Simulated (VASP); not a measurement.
Write the native input for VASP 6.6.1 that does the following.

```
Task                   : relaxation of cell and atoms
Functional             : PBE
Potentials or basis    : VASP PAW PBE potentials, release 64 (Cs_sv, Er_3, Te), 4f in core
Cutoff                 : 500 eV
k mesh                 : 3 × 3 × 3
Occupations            : gaussian, width 0.2 eV
Spin                   : no spin polarisation
Dipole correction      : no
Further INCAR settings : ALGO = Normal; EDIFF = 1e-07; IBRION = 2; EDIFFG = -0.08; NSW = 36; ISIF = 3
```

The structure of Cs4ErTe lies in POSCAR:

```
Cs4ErTe
1.0
    3.6921361500     -6.2040169200      0.0000000000
    3.6921361500      6.2040169200      0.0000000000
    0.0000000000      0.0000000000      5.9130426600
Cs Er Te
4 1 1
Direct
    0.1682284000      0.8317716000      0.0000000000
    0.8317716000      0.1682284000      0.0000000000
    0.0000000000      0.5000000000      0.5000000000
    0.5000000000      0.0000000000      0.5000000000
    0.5000000000      0.5000000000      0.0000000000
    0.0000000000      0.0000000000      0.5000000000
```

The cell was generated, and may not be a known phase.

One way to write it, as run:

INCAR

```
SYSTEM = Cs4ErTe
  ALGO = Normal
  EDIFF = 1E-7
  EDIFFG = -0.08
  ENCUT = 500
  GGA = PE
  GGA_COMPAT = .FALSE.
  IBRION = 2
  ISIF = 3
  ISMEAR = 0
  LASPH = .TRUE.
  LCHARG = .FALSE.
  LMAXMIX = 6
  LREAL = .FALSE.
  LWAVE = .FALSE.
  NELM = 200
  NELMIN = 4
  NSW = 36
  PREC = Accurate
  SIGMA = 0.2
```

KPOINTS

```
k-points
0
G
  3 3 3
  0 0 0
```

Potentials or basis: VASP PAW PBE potentials, release 64 (Cs_sv, Er_3, Te), 4f in core.

Run with:

```bash
$ cat potpaw_PBE.64/Cs_sv/POTCAR potpaw_PBE.64/Er_3/POTCAR potpaw_PBE.64/Te/POTCAR > POTCAR
$ mpirun -np 1 vasp_std > vasp.out
```

Results of the run:

```json
{
 "Relaxed volume": "67.39 Å³/atom",
 "Relaxed cell": "a = 7.817 Å, b = 7.817 Å, c = 6.824 Å, α = 90.00°, β = 90.00°, γ = 104.10°",
 "Space group after relaxing (to 0.1 Å)": "Cmmm (No. 65)",
 "Energy gained by relaxing": "234.9 meV/atom",
 "Ionic steps": "10",
 "Pressure after relaxing": "0.0 GPa",
 "Largest force after relaxing": "0.062 eV/Å",
 "Band gap on the k mesh": "zero (an odd number of electrons rules out a gap without spin polarisation)"
}
```

Caveat: the volume moved by over 15 % at a fixed basis, so the end points are rough; spin-orbit coupling is left out, which moves the levels of the heavy elements; the 4f electrons are frozen in the core, so they carry no moment and show no levels; the relaxation stopped at a loose force limit of 0.08 eV/Å, so its end isn't a converged minimum.

Run time: 7.9 min on 1 thread of Intel(R) Xeon(R) 6975P-C (Granite Rapids) (shared host), peak memory 0.42 GiB.
